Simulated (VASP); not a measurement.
Wanted: the native input for a VASP 6.6.1 run.

```yaml
Task: single point
Functional: PBE
Potentials_or_basis: VASP PAW PBE potentials, release 64 (Ge_d)
Cutoff: 520 eV
k_mesh: 12 × 12 × 1
Occupations: gaussian, width 0.1 eV
Spin: no spin polarisation
Dipole_correction: yes
Further_INCAR_settings: ALGO = Normal; EDIFF = 1e-07; NBANDS = 21
```

The structure of Ge lies in POSCAR:

```
Ge
1.0
    3.9210000000      0.0000000000      0.0000000000
   -1.9605000000      3.3956856082      0.0000000000
    0.0000000000      0.0000000000     28.0000000000
Ge
2
Direct
    0.3333333333      0.6666666667      0.5181785714
    0.6666666667      0.3333333333      0.4818214286
```

One way to write it, as run:

INCAR

```
ALGO = Normal ; DIPOL = 0.5 0.5 0.500
EDIFF = 1E-7 ; ENCUT = 520
GGA = PE ; IDIPOL = 3
ISIF = 2 ; ISMEAR = 0
LASPH = True ; LCHARG = False
LDIPOL = True ; LREAL = False
LWAVE = False ; NBANDS = 21
NELM = 100 ; PREC = Accurate
SIGMA = 0.1
```

KPOINTS

```
k-points
0
Gamma
  12 12 1
```

Potentials or basis: VASP PAW PBE potentials, release 64 (Ge_d).

Command:

```bash
$ cat potpaw_PBE.64/Ge_d/POTCAR > POTCAR
$ mpirun -np 1 vasp_std > vasp.out
```

It gave:

```yaml
Largest_force: 1.068 eV/Å
Band_gap_on_the_k_mesh: zero (bands 14 and 15 overlap by 0.79 eV)
```

Wall time 2.3 min on 1 thread of AMD EPYC 9R45 96-Core Processor (Zen 5), with other jobs on the host, peak memory 0.44 GiB.
